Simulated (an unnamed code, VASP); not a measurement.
CuO2 in VASP and in the unnamed code

```
Cu O
1.0
     1.43120   -5.27932    0.00000
     1.43120    5.27932    0.00000
     0.00000    0.00000    4.40058
Cu O
2 4
Direct
  0.83275 0.16725 0.25000
  0.16725 0.83275 0.75000
  0.44851 0.55149 0.25000
  0.55149 0.44851 0.75000
  0.21103 0.78897 0.25000
  0.78897 0.21103 0.75000
```

Alike in both runs: task single point; functional PBE; k mesh 14 × 14 × 8; occupations gaussian, width 0.1 eV; no spin polarisation.

|  | VASP | unnamed code |
| --- | --- | --- |
| version | VASP 6.6.1 | unnamed code |
| potentials or method | VASP PAW PBE potentials, release 64 (Cu, O) | scalar-relativistic, plane waves, PAW |
| plane-wave cutoff (eV) | 520 | 420 |
| valence electrons in the cell | 46 | 62 |

The unnamed code gave:

```
gap on the k mesh at the Fermi level (eV)                     : none
pressure (GPa)                                                : -7.0
traceless stress, the component that is largest in VASP (GPa) : 2.89
rms of the force components (eV/Å)                            : 0.252
```

Task: What did VASP give for the same quantities?

Result: gap on the k mesh at the Fermi level (eV): none; pressure (GPa): -6.1; traceless stress, the component that is largest in VASP (GPa): 1.62; rms of the force components (eV/Å): 0.199.

Atom by atom the forces differ by 0.061 eV/Å (rms over components). A gap of «none» marks a metal or a gap that the smearing closes. With one functional, cell and mesh, what is left measures potentials, basis and numerics. VASP's potentials hold 46 valence electrons a cell and the unnamed code's 62, so a difference there can come from the potentials and not from the codes.

Run times:

|  | VASP | unnamed code |
| --- | --- | --- |
| wall time | not given | 42 s |
| run on | 1 core | 1 thread |
| processor | Intel Xeon Platinum 8259CL (Skylake/Cascade Lake) | Intel Xeon Platinum 8259CL (Skylake/Cascade Lake) |
| launch command | `mpirun -np 1 vasp_std > vasp.out` | `dft run input.yaml --threads 1 --pin off --max-ram 2560MiB --backend cpu --events-out ev --progress --plain --runs-dir out` |

Each run was timed once on a shared host, so it is rough. A time includes anything else that the run computed. The unnamed code was a development build. These times show the scale of the cost.
